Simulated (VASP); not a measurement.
Here is a VASP 6.6.1 calculation.

Contents of INCAR:

```
SYSTEM = BeS
ALGO = Normal
EDIFF = 1E-6
ENCUT = 600
GGA = PE
GGA_COMPAT = .FALSE.
ISIF = 2
ISMEAR = 0
LASPH = .TRUE.
LCHARG = .TRUE.
LELF = .TRUE.
LREAL = .FALSE.
LVHAR = .TRUE.
LWAVE = .FALSE.
NBANDS = 11
NELM = 120
PREC = Accurate
SIGMA = 0.01
```

The input KPOINTS:

```
k-points
0
G
  6 6 6
  0 0 0
```

The input POSCAR:

```
BeS
1.0
    0.0000000000      2.3172971951      2.3172971951
    2.3172971951      0.0000000000      2.3172971951
    2.3172971951      2.3172971951      0.0000000000
Be S
1 1
Direct
    0.0000000000      0.0000000000      0.0000000000
    0.5000000000      0.5000000000      0.5000000000
```

Potentials or basis: VASP PAW PBE potentials, release 64 (Be, S).

The run is started by

```sh
$ cat potpaw_PBE.64/Be/POTCAR potpaw_PBE.64/S/POTCAR > POTCAR
$ mpirun -np 1 vasp_std > vasp.out
```

(1) Predict the band gap on the k mesh.

(2) Predict the pressure.

## Answers

(1) 0.98 eV, indirect (least direct gap 4.14 eV).

(2) -0.2 GPa.

Time and hardware: the PBE single point behind this (2 atoms in its input) took 13 s on one MPI rank of Intel Xeon 8259CL. The host was shared with other jobs.
